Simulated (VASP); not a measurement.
# Si12O25 (a cell with a defect) in VASP: notebook, part 2 of 3

VASP 6.6.1. Earlier steps stand in the parts before.

### 3 Single point, PBE

INCAR reads:

```
  PREC = Accurate
  ENCUT = 520
  EDIFF = 1E-6
  ISMEAR = -1
  SIGMA = 0.01
  LREAL = Auto
  LASPH = T
  NELM = 120
  ALGO = Normal
  ISIF = 2
  LWAVE = F
  LCHARG = F
  GGA = PE
  NBANDS = 123
  GGA_COMPAT = F
```

KPOINTS reads:

```
regular mesh
0
Gamma
  1 1 1
```

POSCAR reads:

```
Si12O25
1.0
   -2.5104095100      4.3481568300      5.5092742100
    5.0208190300      0.0000000000      5.5092742100
    5.0208190300      8.6963136500      0.0000000000
Si O
12 25
Direct
    0.3883507297      0.9452875433      0.0493137043
    0.9298934675      0.4177568572      0.2900093659
   -0.0059065486      0.0033325297      0.2720525042
    0.4707012334      0.5244293462      0.0363791302
    0.1476829698      0.5597519749      0.4244180736
    0.5861529190      0.0847754613      0.2117289162
    0.3996622834      0.9283970785      0.5441746285
    0.9480240996      0.4155361618      0.7624777985
   -0.0066409524     -0.0055538074      0.7728630968
    0.5243603731      0.5041952350      0.5068974166
    0.0893499161      0.5675116801      0.9586775873
    0.5831873203      0.0755472224      0.7137903135
    0.1168640446      0.4642949179      0.3114593465
    0.5521802120      0.9860370454      0.1026698431
    0.0688367250      0.7976956606      0.3853294151
    0.5580090582      0.3213158262      0.1440452207
    0.1679225074      0.0531519800      0.1243769946
    0.7307089929      0.5301977445      0.3865132640
    0.3776924914      0.4948994678      0.4217947738
    0.8079922666      0.9894223968      0.2296254531
    0.3886602059      0.7109766176      0.1079824867
    0.9316391659      0.1848041867      0.3471087131
    0.4301407445      0.0387475688      0.3706085977
    0.9379167583      0.4996458452      0.1163741488
    0.0697481090      0.4794343858      0.8380755219
    0.5508739673      0.9738293238      0.6064542984
    0.0454498643      0.8047153469      0.9046736620
    0.5513186519      0.3109826954      0.6416466098
    0.1740081925      0.0079120963      0.6267098898
    0.7161649784      0.5409186975      0.7761008820
    0.3145233666      0.4874340633      0.9741660728
    0.8050374232      0.9865303864      0.7309553273
    0.4337836225      0.6943441432      0.5722812745
    0.9490719870      0.1850752648      0.8333594426
    0.4256297972      0.0337141661      0.8731976760
    1.0309558845      0.4601248547      0.5874771254
    0.6500462740     -0.3833248480      0.9051158451
```

Potentials or basis: VASP PAW PBE potentials, release 64 (Si, O).

On the command line:

```sh
$ cat potpaw_PBE.64/Si/POTCAR potpaw_PBE.64/O/POTCAR > POTCAR
$ mpirun -np 1 vasp_gam > vasp.out
```

OUTCAR:

```text
PREC = Accurate
   ENCUT = 520
   EDIFF = 1E-6
   ISMEAR = -1
   LREAL = Auto
   LASPH = T
   NELM = 120
   ISIF = 2
   GGA = PE

 ion  position               nearest neighbor table
   1  0.388  0.945  0.049-  35 1.62  17 1.63  14 1.63  21 1.64   4 3.04   3 3.04   6 3.11  12 3.13

   2  0.930  0.418  0.290-  18 1.62  24 1.63  22 1.63  13 1.63   5 3.02   3 3.03  11 3.07  10 3.09

   3  0.994  0.003  0.272-  20 1.62  17 1.63  15 1.63  22 1.63   2 3.03   1 3.04   6 3.13
   4  0.471  0.524  0.036-  16 1.62  31 1.62  21 1.63  37 1.67   1 3.04  11 3.09   6 3.15
   5  0.148  0.560  0.424-  19 1.62  36 1.62  15 1.63  13 1.63   2 3.02  10 3.06
   6  0.586  0.085  0.212-  20 1.62  23 1.63  14 1.63  16 1.63   1 3.11   7 3.12   3 3.13   4 3.15

   7  0.400  0.928  0.544-  33 1.62  29 1.62  26 1.62  23 1.63  10 3.11   6 3.12  12 3.12   9 3.13

   8  0.948  0.416  0.762-  36 1.61  25 1.62  34 1.62  30 1.67  37 2.53   9 3.02
   9  0.993  0.994  0.773-  32 1.62  29 1.62  27 1.62  34 1.63   8 3.02  11 3.09   7 3.13  12 3.14

  10  0.524  0.504  0.507-  33 1.62  28 1.62  18 1.63  19 1.63   5 3.06   2 3.09   7 3.11
  11  0.089  0.568  0.959-  27 1.62  25 1.62  24 1.63  31 1.63   2 3.07   4 3.09   9 3.09
  12  0.583  0.076  0.714-  32 1.62  26 1.62  28 1.63  35 1.63   7 3.12   1 3.13   9 3.14
  13  0.117  0.464  0.311-   5 1.63   2 1.63
  14  0.552  0.986  0.103-   6 1.63   1 1.63
  15  0.069  0.798  0.385-   3 1.63   5 1.63
  16  0.558  0.321  0.144-   4 1.62   6 1.63
  17  0.168  0.053  0.124-   1 1.63   3 1.63
  18  0.731  0.530  0.387-   2 1.62  10 1.63
[... 16 lines left out ...]
  35  0.426  0.034  0.873-   1 1.62  12 1.63
  36  0.031  0.460  0.587-   8 1.61   5 1.62
  37  0.650  0.617  0.905-  30 1.46   4 1.67   8 2.53

  LATTYP: Found a base centered monoclinic cell.
 ALAT       =    12.1085520629
 B/A-ratio  =     0.7181959996
 C/A-ratio  =     0.8293013073
 COS(beta)  =    -0.4146506542

  Lattice vectors:

 A1 = (   2.5104095100,  -4.3481568300,  -5.5092742100)
 A2 = (  -5.0208190300,   0.0000000000,  -5.5092742100)
 A3 = (   5.0208190300,   8.6963136500,   0.0000000000)

Analysis of symmetry for initial positions (statically):
[... 196 lines left out ...]
   GGA     = PE    functional components
   LHFCALC =     F    Hartree Fock is set to
   AEXX    =    0.0000 exact exchange contribution
   IVDW    =     0    specifies the selected vdW correction
   LEPSILON=     F    determine dielectric tensor
   LRPA    =     F    only Hartree local field effects (RPA)
 non-spin polarized calculation
  energy-cutoff  :      520.00
  volume of cell :      481.10
 maximum number of plane-waves:      6470
 NGX is ok and might be reduce to    54

 number of electron     198.0000005 magnetization

 Free energy of the ion-electron system (eV)
  ---------------------------------------------------
  ext. energy  EPLUGINS =         0.00000000
  ---------------------------------------------------
  free energy    TOTEN  =      -287.20412091 eV

  energy without entropy =     -287.20412091  energy(sigma->0) =     -287.20412091

 E-fermi :   1.9348     XC(G=0):  -9.0269

 val. band max:        1.6172932981   @ k =   0.0000   0.0000   0.0000
 cond. band min:       6.3673705077   @ k =   0.0000   0.0000   0.0000
 fundamental gap:      4.7500772096
 Fermi energy:         1.9347929192

 k-point     1 :       0.0000    0.0000    0.0000
  band No.  band energies     occupation
      1     -19.7891      2.00000
      2     -18.4504      2.00000
      3     -18.0527      2.00000
      4     -17.9974      2.00000
      5     -17.8985      2.00000
      6     -17.6183      2.00000
[... 103 lines left out ...]
    110       9.9377      0.00000
    111      10.0902      0.00000
 [bands above 111 left out]

------------------------ aborting loop because EDIFF is reached ----------------------------------------

  FORCE on cell =-STRESS in cart. coord.  units (eV):
  Direction    XX          YY          ZZ          XY          YZ          ZX
  --------------------------------------------------------------------------------------
  -------------------------------------------------------------------------------------
  Total        8.9518860      0.3977850      1.2114420      0.9102301      0.9801614     -1.9191296
  in kB       29.8119908      1.3247223      4.0344009      3.0312909      3.2641794     -6.3911755
  external PRESSURE =      11.7237047 kB  Pullay stress =       0.0000000 kB

 VOLUME and BASIS-vectors are now :
 -----------------------------------------------------------------------------
  energy-cutoff  :      520.00
  volume of cell :      481.10
      direct lattice vectors                 reciprocal lattice vectors
    -2.510409510  4.348156830  5.509274210    -0.099585346  0.057495626  0.090756056
     5.020819030  0.000000000  5.509274210     0.099585346 -0.057495626  0.090756056
     5.020819030  8.696313650  0.000000000     0.049792673  0.086243439 -0.045378028

 POSITION                                       TOTAL-FORCE (eV/Angst)
 -----------------------------------------------------------------------------------
      4.01879      2.11746      7.34738         0.002929     -0.018231      0.015366
      1.21915      6.56534      7.42458         0.012118     -0.005861     -0.004727
     -1.11292      6.68833      5.49509         0.008447      0.010979     -0.030413
      1.63407      2.36305      5.48245         0.003115      0.039269     -0.040936
      4.57059      4.33302      3.89745        -0.011519      0.002251      0.001166
      0.01721      4.38995      3.69633        -0.015199      0.002347      0.013343
[... 29 lines left out ...]
      5.18211      5.24349      2.70550         0.002752      0.005401      0.004724
      6.00875     10.69767      6.97872         0.154860      0.089688      0.025697
 -----------------------------------------------------------------------------------
    total drift:                                0.001940      0.002664     -0.022303

  FREE ENERGIE OF THE ION-ELECTRON SYSTEM (eV)
  ---------------------------------------------------
  free  energy   TOTEN  =      -287.2041209058 eV

  energy  without entropy=     -287.2041209058  energy(sigma->0) =     -287.20412091
```

OSZICAR:

```text
N       E                     dE             d eps       ncg     rms          rms(c)
DAV:   1     0.183919058458E+04    0.18392E+04   -0.12040E+05   254   0.158E+03
DAV:   2    -0.179283515799E+03   -0.20185E+04   -0.19762E+04   321   0.383E+02
DAV:   3    -0.321811556798E+03   -0.14253E+03   -0.14175E+03   284   0.111E+02
DAV:   4    -0.324492481934E+03   -0.26809E+01   -0.26696E+01   292   0.164E+01
DAV:   5    -0.324550997167E+03   -0.58515E-01   -0.58438E-01   292   0.233E+00    0.497E+01
DAV:   6    -0.287047705592E+03    0.37503E+02   -0.16207E+02   276   0.351E+01    0.229E+01
DAV:   7    -0.287147056816E+03   -0.99351E-01   -0.49747E+00   308   0.594E+00    0.881E+00
DAV:   8    -0.287150065442E+03   -0.30086E-02   -0.32056E-01   292   0.220E+00    0.325E+00
DAV:   9    -0.287195421838E+03   -0.45356E-01   -0.94519E-02   292   0.121E+00    0.559E-01
DAV:  10    -0.287201782797E+03   -0.63610E-02   -0.10546E-02   276   0.333E-01    0.342E-01
DAV:  11    -0.287203840091E+03   -0.20573E-02   -0.24749E-03   292   0.200E-01    0.785E-02
DAV:  12    -0.287204032637E+03   -0.19255E-03   -0.35423E-04   300   0.734E-02    0.276E-02
DAV:  13    -0.287204110427E+03   -0.77790E-04   -0.11760E-04   268   0.402E-02    0.161E-02
DAV:  14    -0.287204116548E+03   -0.61207E-05   -0.89302E-06   300   0.145E-02    0.113E-02
DAV:  15    -0.287204120493E+03   -0.39448E-05   -0.65361E-06   252   0.884E-03    0.357E-03
DAV:  16    -0.287204120906E+03   -0.41315E-06   -0.48789E-07   204   0.348E-03
   1 F= -.28720412E+03 E0= -.28720412E+03  d E =-.106181E-13
```

Run time: 2.6 min. Hardware: 1 thread of Intel Xeon 8481C, shared host; peak memory 0.5 GiB.

Results:

```yaml
Free_energy: -287.2041 eV
Pressure: 1.2 GPa
Largest_force: 0.181 eV/Å
Band_gap_on_the_k_mesh: 4.75 eV
```

Forces on the atoms (eV/Å):
```
Si   0.003 -0.018  0.015
Si   0.012 -0.006 -0.005
Si   0.008  0.011 -0.030
Si   0.003  0.039 -0.041
Si  -0.012  0.002  0.001
Si  -0.015  0.002  0.013
Si   0.006 -0.009 -0.009
Si  -0.050  0.018  0.026
Si   0.004  0.005 -0.004
Si   0.009  0.023  0.005
Si  -0.018 -0.011 -0.005
Si  -0.013  0.003  0.001
O    0.001 -0.007  0.000
O    0.012 -0.010 -0.007
O   -0.011 -0.009 -0.007
O   -0.008 -0.008 -0.009
O    0.002  0.008 -0.002
O   -0.005  0.007 -0.009
O    0.005  0.014  0.003
O    0.011  0.008  0.012
O   -0.001 -0.008  0.002
O    0.001 -0.005  0.008
O   -0.009  0.009  0.005
O   -0.009  0.004  0.006
O    0.013 -0.011 -0.015
O    0.016 -0.007 -0.006
O   -0.008 -0.010  0.002
O   -0.009 -0.014  0.000
O    0.005  0.016 -0.005
O   -0.122 -0.133 -0.005
O    0.014  0.003  0.004
O    0.018  0.007  0.009
O   -0.002 -0.012  0.010
O   -0.002 -0.010  0.004
O   -0.008  0.013  0.004
O    0.003  0.005  0.005
O    0.155  0.090  0.026
```

Caveat: the k points lie up to 0.92 Å⁻¹ apart.

### 4 Single point, PBE

INCAR reads:

```
PREC = Accurate ; ENCUT = 520
EDIFF = 1E-6 ; ISMEAR = -1
SIGMA = 0.01 ; LREAL = Auto
LASPH = True ; NELM = 120
ALGO = Normal ; ISIF = 2
LWAVE = False ; LCHARG = False
GGA = PE ; NBANDS = 123
GGA_COMPAT = False
```

KPOINTS reads:

```
Automatic mesh
0
Gamma
  1 1 1
```

POSCAR reads:

```
Si12O25
1.0
   -2.5104095100      4.3481568300      5.5092742100
    5.0208190300      0.0000000000      5.5092742100
    5.0208190300      8.6963136500      0.0000000000
Si O
12 25
Direct
    0.4026444698      0.8953607809      0.0661031653
    0.9038849712      0.4449605873      0.2818370594
   -0.0060150031      0.0055843947      0.2760175867
    0.5090909198      0.4953268756      0.0183250143
    0.0914712179      0.5800807894      0.4596632460
    0.6028756195      0.0611461317      0.2038856657
    0.4103358201      0.9423736782      0.5332136728
    0.9112704875      0.4317801508      0.7922453433
    0.0050689260      0.0085980258      0.7618811125
    0.5095036335      0.5264113963      0.4926750350
    0.1095744058      0.5761322621      0.9470935898
    0.6183579267      0.1055511982      0.6736946418
    0.0535552026      0.4908510217      0.3465385779
    0.5726215372      0.9581035863      0.0953944485
    0.0533152371      0.8186055963      0.4077920932
    0.5808503662      0.2930852406      0.1323176768
    0.1884116274      0.0149992898      0.1390112832
    0.6774367369      0.5623828414      0.3384293192
    0.3181634963      0.4900582761      0.4706909521
    0.8214341416      0.9693305387      0.2295483944
    0.4288991057      0.6596336466      0.1126043091
    0.9222250406      0.2081927004      0.3271188238
    0.4345534979      0.0312375501      0.3579011685
    0.9570613616      0.5237526030      0.1057395101
    0.0791225060      0.4769074233      0.8375357648
    0.5763529990      0.9946201300      0.5768267710
    0.0671278640      0.8128891385      0.8855935337
    0.6197282371      0.3336859067      0.5959812052
    0.1904676911      0.0360246084      0.6186282888
    0.6947729098      0.5339946763      0.8782049184
    0.3327271139      0.4873892491      0.9621149830
    0.8246901014      0.9884930614      0.7143282203
    0.4436751442      0.7059922102      0.5690183169
    0.9335332475      0.1964158907      0.8305201914
    0.4237572605     -0.0704857392      0.8900006222
    0.9384965909      0.5235721550      0.6174200532
    0.4295695045      0.1371406085      0.8178205726
```

On the command line:

```sh
$ cat potpaw_PBE.64/Si/POTCAR potpaw_PBE.64/O/POTCAR > POTCAR
$ mpirun -np 1 vasp_gam > vasp.out
```

Wall time 3.6 min (1 thread of Intel Xeon 8481C, shared host); peak memory 0.49 GiB.

The run converged. Its results:

```
Free energy            : -287.3486 eV
Pressure               : 1.2 GPa
Largest force          : 0.194 eV/Å
Band gap on the k mesh : 4.70 eV
```

Forces in eV/Å, atoms in the order of the input:
```
Si   0.031  0.040  0.007
Si  -0.012 -0.002  0.007
Si   0.020  0.009  0.003
Si  -0.010  0.022 -0.013
Si  -0.016 -0.001 -0.008
Si  -0.020 -0.006  0.016
Si   0.010 -0.005 -0.006
Si   0.001 -0.011 -0.003
Si   0.008  0.015 -0.011
Si   0.020  0.008 -0.012
Si  -0.010  0.002  0.002
Si  -0.073 -0.004  0.045
O    0.014 -0.007 -0.005
O    0.003 -0.003 -0.012
O   -0.010 -0.005  0.003
O   -0.006 -0.012 -0.004
O   -0.007  0.009 -0.004
O    0.004  0.002  0.001
O    0.013  0.000  0.008
O    0.016 -0.002  0.003
O   -0.007 -0.023  0.009
O   -0.005 -0.010  0.004
O   -0.012  0.005  0.002
O   -0.011  0.005  0.010
O    0.011 -0.003 -0.006
O    0.014  0.001 -0.005
O   -0.012 -0.007 -0.006
O    0.004  0.000 -0.021
O    0.002  0.007 -0.008
O   -0.004  0.008 -0.012
O    0.018  0.006  0.008
O    0.010  0.006  0.012
O   -0.001 -0.018  0.006
O   -0.002 -0.008  0.010
O   -0.095  0.051 -0.159
O   -0.004  0.010  0.004
O    0.114 -0.080  0.134
```

Stress tensor (GPa, compression positive):
```
-0.11  0.06 -0.02
 0.06  1.58 -2.20
-0.02 -2.20  2.03
```

Levels at points of the mesh, in eV from the valence-band top:
```csv
k point,band 95,band 96,band 97,band 98,band 99,band 100,band 101,band 102,band 103,band 104
"(0.00, 0.00, 0.00)",-1.04,-1.00,-0.94,-0.88,0.00,4.70,4.93,7.05,7.14,7.47
```

Caveat: the k points lie up to 0.92 Å⁻¹ apart.

### 5 Single point, PBE0

POSCAR reads:

```
Si12O25
1.0
   -2.5104095100      4.3481568300      5.5092742100
    5.0208190300      0.0000000000      5.5092742100
    5.0208190300      8.6963136500      0.0000000000
Si O
12 25
Direct
    0.4026444700      0.8953607800      0.0661031700
    0.9038849700      0.4449605900      0.2818370600
   -0.0060150000      0.0055843900      0.2760175900
    0.5090909200      0.4953268800      0.0183250100
    0.0914712200      0.5800807900      0.4596632500
    0.6028756200      0.0611461300      0.2038856700
    0.4103358200      0.9423736800      0.5332136700
    0.9112704900      0.4317801500      0.7922453400
    0.0050689300      0.0085980300      0.7618811100
    0.5095036300      0.5264114000      0.4926750300
    0.1095744100      0.5761322600      0.9470935900
    0.6183579300      0.1055512000      0.6736946400
    0.0535552000      0.4908510200      0.3465385800
    0.5726215400      0.9581035900      0.0953944500
    0.0533152400      0.8186056000      0.4077920900
    0.5808503700      0.2930852400      0.1323176800
    0.1884116300      0.0149992900      0.1390112800
    0.6774367400      0.5623828400      0.3384293200
    0.3181635000      0.4900582800      0.4706909500
    0.8214341400      0.9693305400      0.2295483900
    0.4288991100      0.6596336500      0.1126043100
    0.9222250400      0.2081927000      0.3271188200
    0.4345535000      0.0312375500      0.3579011700
    0.9570613600      0.5237526000      0.1057395100
    0.0791225100      0.4769074200      0.8375357600
    0.5763530000      0.9946201300      0.5768267700
    0.0671278600      0.8128891400      0.8855935300
    0.6197282400      0.3336859100      0.5959812100
    0.1904676900      0.0360246100      0.6186282900
    0.6947729100      0.5339946800      0.8782049200
    0.3327271100      0.4873892500      0.9621149800
    0.8246901000      0.9884930600      0.7143282200
    0.4436751400      0.7059922100      0.5690183200
    0.9335332500      0.1964158900      0.8305201900
    0.4237572600     -0.0704857400      0.8900006200
    0.9384965900      0.5235721600      0.6174200500
    0.4295695000      0.1371406100      0.8178205700
```

INCAR.step1 reads:

```
SYSTEM = Si12O25
  ALGO = Normal
  EDIFF = 1E-5
  ENCUT = 520
  GGA = PE
  GGA_COMPAT = .False.
  ISIF = 2
  ISMEAR = -1
  LASPH = .True.
  LCHARG = .False.
  LREAL = Auto
  LWAVE = .True.
  NBANDS = 123
  NELM = 120
  PREC = Accurate
  SIGMA = 0.01
```

INCAR.step2 reads:

```
SYSTEM = Si12O25
  AEXX = 0.25
  ALGO = Normal
  EDIFF = 1E-6
  ENCUT = 520
  GGA = PE
  GGA_COMPAT = .False.
  ISIF = 2
  ISMEAR = -1
  ISTART = 1
  LASPH = .True.
  LCHARG = .False.
  LHFCALC = .True.
  LREAL = Auto
  LWAVE = .False.
  NBANDS = 123
  NELM = 120
  PREC = Accurate
  PRECFOCK = Fast
  SIGMA = 0.01
```

KPOINTS reads:

```
k-points
0
Gamma
  1 1 1
  0 0 0
```

On the command line:

```sh
$ cat potpaw_PBE.64/Si/POTCAR potpaw_PBE.64/O/POTCAR > POTCAR
$ cp INCAR.step1 INCAR
$ mpirun -np 1 vasp_gam > vasp.out
$ cp INCAR.step2 INCAR
$ mpirun -np 1 vasp_gam > vasp.out
```

It took 9.2 min on 1 thread of Oxide Virtual Turin-like, shared host; peak memory 0.53 GiB.

The run converged. Its results:

```yaml
Free_energy: -375.5817 eV
Pressure: -4.7 GPa
Largest_force: 0.892 eV/Å
Band_gap_on_the_k_mesh: 7.74 eV
```

Forces in eV/Å, atoms in the order of the input:
```
Si  -0.032  0.031 -0.054
Si  -0.015 -0.064  0.025
Si   0.004  0.028 -0.005
Si   0.002  0.068 -0.035
Si   0.001  0.019 -0.028
Si   0.002 -0.017  0.059
Si  -0.010 -0.036 -0.029
Si   0.000 -0.040  0.014
Si   0.018  0.049 -0.020
Si  -0.024  0.072 -0.003
Si  -0.014  0.015 -0.008
Si  -0.064 -0.024  0.122
O    0.283 -0.044 -0.127
O    0.329 -0.019 -0.223
O   -0.234 -0.286 -0.114
O   -0.118 -0.211 -0.167
O   -0.161  0.237 -0.187
O   -0.103  0.390 -0.167
O    0.271  0.003  0.179
O    0.308  0.013  0.139
O   -0.127 -0.350  0.257
O   -0.152 -0.217  0.150
O   -0.227  0.276  0.149
O   -0.133  0.207  0.143
O    0.345 -0.032 -0.163
O    0.357 -0.016 -0.105
O   -0.188 -0.233 -0.109
O   -0.052 -0.262 -0.303
O   -0.126  0.244 -0.155
O   -0.159  0.233 -0.210
O    0.303  0.075  0.102
O    0.317 -0.034  0.184
O   -0.112 -0.323  0.182
O   -0.140 -0.263  0.185
O    0.537  0.009  0.606
O   -0.165  0.242  0.173
O   -0.722  0.260 -0.456
```

Stress tensor (GPa, compression positive):
```
-6.10  0.16 -0.22
 0.16 -4.13 -2.21
-0.22 -2.21 -3.92
```

Levels at points of the mesh, in eV from the valence-band top:
| k point | band 97 | band 98 | band 99 | band 100 | band 101 | band 102 |
| --- | --- | --- | --- | --- | --- | --- |
| (0.00, 0.00, 0.00) | -0.83 | -0.81 | 0.00 | 7.74 | 8.08 | 10.03 |

Caveat: the k points lie up to 0.92 Å⁻¹ apart; the PAW data sets were made with another functional, which shifts forces and pressure a little.

(Continued in part 3 of 3.)
